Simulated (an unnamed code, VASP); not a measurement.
**One calculation of SiO2, two programs**

Contents of INCAR:

```
SYSTEM = SiO2
PREC = Accurate ; ENCUT = 600
EDIFF = 1E-6 ; ISMEAR = 0
SIGMA = 0.02 ; LREAL = .FALSE.
LASPH = .TRUE. ; NELM = 100
ALGO = Normal ; ISIF = 3
LWAVE = .FALSE. ; LCHARG = .FALSE.
GGA = PE ; IVDW = 12
IBRION = 2 ; NSW = 70
EDIFFG = -0.005
```

The input KPOINTS:

```
regular mesh
0
G
  6 6 4
  0 0 0
```

POSCAR

```
SiO2
1.0
    5.0837000239      0.0000000000      0.0000000000
    0.0000000000      5.0837000239      0.0000000000
    0.0000000000      0.0000000000      7.1008765318
Si O
4 8
Direct
    0.2938575577      0.2938575577      0.0000000000
    0.2061424423      0.7938575577      0.2500000000
    0.7061424423      0.7061424423      0.5000000000
    0.7938575577      0.2061424423      0.7500000000
    0.2411800976      0.0934526080      0.1742257790
    0.4065473920      0.7411800976      0.4242257790
    0.7588199024      0.9065473920      0.6742257790
    0.5934526080      0.2588199024      0.9242257790
    0.7411800976      0.4065473920      0.5757742210
    0.9065473920      0.7588199024      0.3257742210
    0.2588199024      0.5934526080      0.0757742210
    0.0934526080      0.2411800976      0.8257742210
```

Input for the unnamed code:

```yaml
crystal:
  lattice:
    - [5.0837000239, 0.0, 0.0]
    - [0.0, 5.0837000239, 0.0]
    - [0.0, 0.0, 7.1008765318]
  atoms:
    - { symbol: Si, position: [0.2938575577, 0.2938575577, 0.0] }
    - { symbol: Si, position: [0.2061424423, 0.7938575577, 0.25] }
    - { symbol: Si, position: [0.7061424423, 0.7061424423, 0.5] }
    - { symbol: Si, position: [0.7938575577, 0.2061424423, 0.75] }
    - { symbol: O, position: [0.2411800976, 0.093452608, 0.174225779] }
    - { symbol: O, position: [0.406547392, 0.7411800976, 0.424225779] }
    - { symbol: O, position: [0.7588199024, 0.906547392, 0.674225779] }
    - { symbol: O, position: [0.593452608, 0.2588199024, 0.924225779] }
    - { symbol: O, position: [0.7411800976, 0.406547392, 0.575774221] }
    - { symbol: O, position: [0.906547392, 0.7588199024, 0.325774221] }
    - { symbol: O, position: [0.2588199024, 0.593452608, 0.075774221] }
    - { symbol: O, position: [0.093452608, 0.2411800976, 0.825774221] }
basis:
  ecutwfc: 420
kpoints:
  mp_grid: { grid: [6, 6, 4] }
hamiltonian:
  xc: pbe
  dispersion: d3bj
scf:
  occupations: { method: gaussian, width: 0.02 }
output:
  forces: true
  stress: true
  eigenvalues: true
relax:
  adjacent_minimum: "off"
  f_tol: 0.005
  max_steps: 50
  cell: { stress_tol: 0.05 }
```

Alike in both runs: task relaxation of cell and atoms; functional PBE; dispersion D3(BJ); k mesh 6 × 6 × 4; occupations gaussian, width 0.02 eV; no spin polarisation.

```csv
,VASP,unnamed code
version,VASP 6.6.1,unnamed code
potentials or method,"VASP PAW PBE potentials, release 64 (Si, O)","scalar-relativistic, plane waves, PAW"
plane-wave cutoff (eV),600,420
valence electrons in the cell,64,64
```

|  | VASP | unnamed code | unnamed code less VASP |
| --- | --- | --- | --- |
| gap on the k mesh at the Fermi level, each at its own relaxed structure (eV) | 5.67 | 5.65 | -0.020 |
| relaxed volume (Å³/atom) | 13.68 | 13.88 | +0.203 |
| relaxed length of the cell vector where the two differ most in proportion (Å) | 6.773 | 6.816 | +0.0424 |

Time and hardware:

|  | unnamed code | VASP |
| --- | --- | --- |
| wall time | 64 s | not given |
| run on | 4 threads | 1 core |
| processor | Intel Xeon at 2.7 GHz | Intel Xeon 6975P-C (Granite Rapids) |
| launch command | `dft run input.yaml --threads 4 --pin off --max-ram 10240MiB --backend cpu --events-out ev --progress --plain --runs-dir out` | `mpirun -np 1 vasp_std > vasp.out` |

Each time is that of a single run on a shared host, so it is rough. The unnamed code's time covers its whole relaxation, of 12 steps. The unnamed code was a development build.
